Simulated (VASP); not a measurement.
TiH:

```
Ti H
1.0
     2.94749    0.00000    0.00000
     0.00000    2.94749    0.00000
     0.00000    0.00000    4.56814
Ti H
2 2
Direct
  0.50000 0.00000 0.50000
  0.00000 0.50000 0.00000
  0.00000 0.00000 0.25000
  0.00000 0.00000 0.75000
```

| Item | Value |
| --- | --- |
| Program | VASP 6.6.1 |
| Task | relaxation of cell and atoms |
| Functional | PBEsol |
| Potentials or basis | VASP PAW PBE potentials, release 64 (Ti_sv, H) |
| Cutoff | 500 eV |
| k mesh | 8 × 8 × 5 |
| Occupations | fermi-dirac, width 0.05 eV |
| Spin | no spin polarisation |

At the start: pressure -3.2 GPa; volume 9.92 Å³/atom.

Task: Where does the relaxation end?

Result: Over 5 steps the energy falls by 2.6 meV/atom and the volume is 9.68 Å³/atom (-2.4 %); space group P4_2/mmc (No. 131, to 0.1 Å) before and after.

Step by step:
```csv
step,energy change (eV),largest force (eV/Å),pressure (GPa),volume (Å³)
1,0.0000,0.0000,-3.22,39.69
2,-0.0099,0.0000,0.59,38.55
3,-0.0102,0.0000,0.07,38.71
4,-0.0102,0.0000,-0.01,38.72
5,-0.0104,0.0000,-0.04,38.72
```

Final structure:
```
CELL_PARAMETERS angstrom
2.91943 0.00000 0.00000
0.00000 2.91943 0.00000
0.00000 0.00000 4.54324
ATOMIC_POSITIONS crystal
Ti 0.50000 0.00000 0.50000
Ti 0.00000 0.50000 0.00000
H 0.00000 0.00000 0.25000
H 0.00000 0.00000 0.75000
```

Caveat: the PAW data sets were made with another functional, which shifts forces and pressure a little.

Run time: the PBEsol cell relaxation behind this (4 atoms in its input) took 93 s on one MPI rank of Intel Xeon 8481C. The command was `mpirun -np 1 vasp_std > vasp.out`. The host was shared with other jobs.
